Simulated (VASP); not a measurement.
# BaHg (Pm-3m) in VASP: elastic constants with LDA

Aim: the elastic constants of BaHg with LDA.

All numbers are computed with VASP 6.6.1; they aren't measurements. Logs are shortened: lines on timing, memory, paths and dates and some standing lists are left out, and cuts for length are marked.

**1. The cell of the first run**

The structure is cubic, space group Pm-3m (No. 221). The conventional cell has a = 3.646 Å, b = 3.646 Å, c = 3.646 Å, α = 90.00°, β = 90.00°, γ = 90.00°. Within 4.2 Å of Ba (site symmetry m-3m) lie 8 Hg at 3.16 Å and 6 Ba at 3.65 Å. Hg (site symmetry m-3m) has 8 Ba at 3.16 Å and 6 Hg at 3.65 Å within 4.2 Å.

**2. Elastic constants, LDA**

Input file INCAR:

```
ALGO = Normal ; EDIFF = 1E-8
ENCUT = 600 ; GGA = CA
IBRION = 6 ; ISIF = 3
ISMEAR = -1 ; LASPH = T
LCHARG = F ; LREAL = F
LWAVE = F ; NBANDS = 18
NELM = 60 ; NFREE = 2
NSW = 1 ; POTIM = 0.015
PREC = Accurate ; SIGMA = 0.05
```

Input file KPOINTS:

```
k-points
0
Gamma
  10 10 10
```

Input file POSCAR:

```
BaHg
1.0
    3.6458906512      0.0000000000      0.0000000000
    0.0000000000      3.6458906512      0.0000000000
    0.0000000000      0.0000000000      3.6458906512
Ba Hg
1 1
Direct
    0.0000000000      0.0000000000      0.0000000000
    0.5000000000      0.5000000000      0.5000000000
```

Potentials or basis: VASP PAW LDA potentials, release 64 (Ba_sv, Hg).

Command:

```console
$ cat potpaw_LDA.64/Ba_sv/POTCAR potpaw_LDA.64/Hg/POTCAR > POTCAR
$ mpirun -np 1 vasp_std > vasp.out
```

OUTCAR:

```text
EDIFF = 1E-8
   ENCUT = 600
   GGA = CA
   IBRION = 6
   ISIF = 3
   ISMEAR = -1
   LASPH = T
   LREAL = F
   NELM = 60
   NFREE = 2
   NSW = 1
   POTIM = 0.015
   PREC = Accurate

 ion  position               nearest neighbor table
   1  0.000  0.000  0.000-   2 3.16   2 3.16   2 3.16   2 3.16   2 3.16   2 3.16   2 3.16   2 3.16

   2  0.500  0.500  0.500-   1 3.16   1 3.16   1 3.16   1 3.16   1 3.16   1 3.16   1 3.16   1 3.16

  LATTYP: Found a simple cubic cell.
 ALAT       =     3.6458906512

  Lattice vectors:

 A1 = (   3.6458906512,   0.0000000000,   0.0000000000)
 A2 = (   0.0000000000,   3.6458906512,   0.0000000000)
 A3 = (   0.0000000000,   0.0000000000,   3.6458906512)

Analysis of symmetry for initial positions (statically):
=====================================================================
 Subroutine PRICEL returns:
 Original cell was already a primitive cell.

 Routine SETGRP: Setting up the symmetry group for a
 simple cubic supercell.

 Subroutine GETGRP returns: Found 48 space group operations
 (whereof 48 operations were pure point group operations)
 out of a pool of 48 trial point group operations.

The static configuration has the point symmetry O_h .

Analysis of symmetry for dynamics (positions and initial velocities):
=====================================================================
 Subroutine PRICEL returns:
 Original cell was already a primitive cell.

 Routine SETGRP: Setting up the symmetry group for a
 simple cubic supercell.

 Subroutine GETGRP returns: Found 48 space group operations
 (whereof 48 operations were pure point group operations)
 out of a pool of 48 trial point group operations.

The dynamic configuration has the point symmetry O_h .

 Subroutine INISYM returns: Found 48 space group operations
 (whereof 48 operations are pure point group operations),
 and found     1 'primitive' translations

----------------------------------------------------------------------------------------

                                     Primitive cell

  volume of cell :      48.4631

  direct lattice vectors                    reciprocal lattice vectors
     3.645890651  0.000000000  0.000000000     0.274281402  0.000000000  0.000000000
     0.000000000  3.645890651  0.000000000     0.000000000  0.274281402  0.000000000
     0.000000000  0.000000000  3.645890651     0.000000000  0.000000000  0.274281402

  length of vectors
     3.645890651  3.645890651  3.645890651     0.274281402  0.274281402  0.274281402

  position of ions in fractional coordinates (direct lattice)
     0.000000000  0.000000000  0.000000000
     0.500000000  0.500000000  0.500000000

  ion indices of the primitive-cell ions
   primitive index   ion index
                 1           1
                 2           2

----------------------------------------------------------------------------------------

 KPOINTS: k-points

Automatic generation of k-mesh.
 Grid dimensions read from file:
 generate k-points for:   10   10   10

 Generating k-lattice:

[... 92 lines left out ...]
 finite differences with symmetry
 non-spin polarized calculation
  energy-cutoff  :      600.00
  volume of cell :       48.46
 maximum number of plane-waves:      1647
 NGX is ok and might be reduce to    30
   NGX = 15   NGY = 15   NGZ = 15

--------------------------------------- Ionic step        1  -------------------------------------------

 number of electron      22.0000001 magnetization

 Free energy of the ion-electron system (eV)
  ---------------------------------------------------
  ext. energy  EPLUGINS =         0.00000000
  ---------------------------------------------------
  free energy    TOTEN  =        -3.48128451 eV

  energy without entropy =       -3.47090219  energy(sigma->0) =       -3.47609335

------------------------ aborting loop because EDIFF is reached ----------------------------------------

  FORCE on cell =-STRESS in cart. coord.  units (eV):
  Direction    XX          YY          ZZ          XY          YZ          ZX
  --------------------------------------------------------------------------------------
  -------------------------------------------------------------------------------------
  Total        6.7427702      6.7427702      6.7427702      0.0000000      0.0000000     -0.0000000
  in kB      222.9143490    222.9143490    222.9143490      0.0000000      0.0000000     -0.0000000
  external PRESSURE =     222.9143490 kB  Pullay stress =       0.0000000 kB
[... 89 lines left out ...]
  FREE ENERGIE OF THE ION-ELECTRON SYSTEM (eV)
  ---------------------------------------------------
  free  energy   TOTEN  =        -3.3755994330 eV

  energy  without entropy=       -3.3649332331  energy(sigma->0) =       -3.37026633

[... ionic steps 4 to 14 ...]

--------------------------------------- Ionic step       15  -------------------------------------------

 number of electron      22.0000001 magnetization

------------------------ aborting loop because EDIFF is reached ----------------------------------------
[... 67 lines left out ...]
--------------------------------------- Ionic step       17  -------------------------------------------

 number of electron      22.0000000 magnetization

 Free energy of the ion-electron system (eV)
  ---------------------------------------------------
  ext. energy  EPLUGINS =         0.00000000
  ---------------------------------------------------
  free energy    TOTEN  =        -3.48059945 eV

  energy without entropy =       -3.47021876  energy(sigma->0) =       -3.47540911

 E-fermi :   4.9188     XC(G=0): -11.2338

 val. band max:        4.8525720722   @ k =   0.2000   0.4000   0.4000
 cond. band min:       4.9211935011   @ k =   0.2000   0.5000   0.2000
 fundamental gap:      0.0686214289
 Fermi energy:         4.9187737569

 k-point     1 :       0.0000    0.0000    0.0000
  band No.  band energies     occupation
      1     -23.1227      2.00000
      2      -7.8338      2.00000
      3      -7.8338      2.00000
      4      -7.8338      2.00000
      5      -3.5012      2.00000
      6      -3.5007      2.00000
[... 481 lines left out ...]
      5      -3.2961      2.00000
      6      -2.9321      2.00000
[... 10 lines left out ...]
     17      14.0652      0.00000
     18      14.5725      0.00000

 [... further k-points ...]
[... 5 lines left out ...]
  --------------------------------------------------------------------------------------
  -------------------------------------------------------------------------------------
  Total        6.7433335      6.7458785      6.7458785      0.0000000      0.0000000      0.0000000
  in kB      222.9329722    223.0171071    223.0171071      0.0000000      0.0000000      0.0000000
  external PRESSURE =     222.9890621 kB  Pullay stress =       0.0000000 kB
[... 17 lines left out ...]
  FREE ENERGIE OF THE ION-ELECTRON SYSTEM (eV)
  ---------------------------------------------------
  free  energy   TOTEN  =        -3.4805994530 eV

  energy  without entropy=       -3.4702187597  energy(sigma->0) =       -3.47540911

 INTERNAL STRAIN TENSORS FROM STRAINED CELLS
 ============================================

 INTERNAL STRAIN TENSOR FOR ION    1 for displacements in x,y,z  (eV/Angst):
          X           Y           Z          XY          YZ          ZX
  --------------------------------------------------------------------------------
  x     0.00000     0.00000     0.00000     0.00000     0.00000     0.00000
  y     0.00000     0.00000     0.00000     0.00000     0.00000     0.00000
  z     0.00000     0.00000     0.00000     0.00000    -0.00000     0.00000

 INTERNAL STRAIN TENSORS FROM DISPLACED ATOMS
 ============================================

 INTERNAL STRAIN TENSOR FOR ION    1 for displacements in x,y,z  (eV/Angst):
          X           Y           Z          XY          YZ          ZX
  --------------------------------------------------------------------------------
  x     0.00000     0.00000     0.00000     0.00000     0.00000     0.00000
  y     0.00000     0.00000     0.00000     0.00000     0.00000     0.00000
  z     0.00000     0.00000     0.00000     0.00000     0.00000     0.00000

 INTERNAL STRAIN TENSOR FOR ION    2 for displacements in x,y,z  (eV/Angst):
          X           Y           Z          XY          YZ          ZX
  --------------------------------------------------------------------------------
  x     0.00000     0.00000     0.00000     0.00000     0.00000     0.00000
  y     0.00000     0.00000     0.00000     0.00000     0.00000     0.00000
  z     0.00000     0.00000     0.00000     0.00000     0.00000     0.00000

 Eigenvectors and eigenvalues of the dynamical matrix
 ----------------------------------------------------

   1 f  =    4.271402 THz    26.838011 2PiTHz  142.478637 cm-1    17.665092 meV
             X         Y         Z           dx          dy          dz
      0.000000  0.000000  0.000000     0.770489   -0.000000   -0.000000
      1.822945  1.822945  1.822945    -0.637454   -0.000000    0.000000
[... 21 lines left out ...]
   6 f/i=    0.000198 THz     0.001242 2PiTHz    0.006593 cm-1     0.000817 meV
             X         Y         Z           dx          dy          dz
      0.000000  0.000000  0.000000    -0.000000   -0.000000   -0.637454
      1.822945  1.822945  1.822945    -0.000000    0.000000   -0.770489

--------------------------------------------------------------------------------------------------------

 ELASTIC MODULI CONTR FROM IONIC RELAXATION (kBar)
 Direction    XX          YY          ZZ          XY          YZ          ZX
 --------------------------------------------------------------------------------
 XX           0.0000      0.0000      0.0000      0.0000      0.0000      0.0000
 YY           0.0000      0.0000      0.0000      0.0000      0.0000      0.0000
 ZZ           0.0000      0.0000      0.0000      0.0000      0.0000      0.0000
 XY           0.0000      0.0000      0.0000      0.0000      0.0000      0.0000
 YZ           0.0000      0.0000      0.0000      0.0000      0.0000      0.0000
 ZX           0.0000      0.0000      0.0000      0.0000      0.0000      0.0000
 --------------------------------------------------------------------------------

 TOTAL ELASTIC MODULI (kBar)
 Direction    XX          YY          ZZ          XY          YZ          ZX
 --------------------------------------------------------------------------------
 XX        1106.9027   1003.8855   1003.8855     -0.0000      0.0000     -0.0000
 YY        1003.8855   1106.9027   1003.8855      0.0000     -0.0000     -0.0000
 ZZ        1003.8855   1003.8855   1106.9027      0.0000      0.0000      0.0000
 XY          -0.0000      0.0000      0.0000    570.7637      0.0000      0.0000
 YZ           0.0000     -0.0000      0.0000      0.0000    570.7637      0.0000
 ZX          -0.0000     -0.0000      0.0000      0.0000      0.0000    570.7637
 --------------------------------------------------------------------------------
```

Wall time 12 min (1 thread of Intel Xeon 6975P-C (Granite Rapids), shared host); peak memory 0.63 GiB.

What came out:

- Elastic constants C11, C12, C44: 133, 123, 57 GPa
- Voigt bulk modulus: 126 GPa
- Highest phonon frequency at Γ: 142 cm⁻¹

Phonon frequencies in cm⁻¹ (negative: imaginary):
```tsv
q point	frequencies
(0.000, 0.000, 0.000)	0 0 0 142 142 142
```

Elastic tensor in Voigt notation (GPa, in the Cartesian axes of the cell as first typed):
```
133 123 123   0   0   0
123 133 123   0   0   0
123 123 133   0   0   0
  0   0   0  57   0   0
  0   0   0   0  57   0
  0   0   0   0   0  57
```

Clamped-ion elastic tensor (GPa):
```
133 123 123   0   0   0
123 133 123   0   0   0
123 123 133   0   0   0
  0   0   0  57   0   0
  0   0   0   0  57   0
  0   0   0   0   0  57
```

On the elastic constants: the cell is under a pressure of 22.3 GPa, the mean of the first three numbers on the first "in kB" line of OUTCAR. With IBRION = 6, VASP's tables follow a convention in which the nine constants of the upper-left block (C11, C12, …, C33) lack the cell's pressure, while stability, moduli and sound speeds follow from the slopes of stress against strain, which include it. So 22.3 GPa was added to those nine, and the others, such as C44, are unchanged. That makes C11 133 GPa in place of 111, and the Voigt bulk modulus 126 GPa in place of 104. The table in the OUTCAR excerpt is as VASP printed it.

Caveat: the cell is under stress, which shifts elastic constants; spin-orbit coupling is left out, which moves the levels of the heavy elements.
